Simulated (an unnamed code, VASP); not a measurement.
# Sn in VASP and in the unnamed code

```
Sn
1.0
     2.25953    1.30454    4.19002
    -2.25953    1.30454    4.19002
     0.00000   -2.60908    4.19002
Sn
2
Direct
  0.22754 0.22754 0.22754
  0.77246 0.77246 0.77246
```

Alike in both runs: task relaxation of cell and atoms; functional r2SCAN; k mesh 6 × 6 × 6; occupations gaussian, width 0.1 eV; no spin polarisation.

```csv
,VASP,unnamed code
version,VASP 6.6.1,unnamed code
potentials or method,"VASP PAW PBE potentials, release 64 (Sn_d), cutoff 600 eV","scalar-relativistic, plane waves, PAW"
valence electrons in the cell,28,28
```

The unnamed code gave:

```
gap on the k mesh at the Fermi level, each at its own relaxed structure (eV) : none
relaxed volume (Å³/atom)                                                     : 28.63
relaxed cell length with the largest relative difference (Å)                 : 4.372
```

Q: What did VASP give for the same quantities?

A: gap on the k mesh at the Fermi level, each at its own relaxed structure (eV): none; relaxed volume (Å³/atom): 28.68; relaxed cell length with the largest relative difference (Å): 4.303.

VASP's potentials were made for PBE, not for r2SCAN. A gap of «none» marks a metal or a gap that the smearing closes.

Noted on VASP's run: the volume moved by over 15 %.
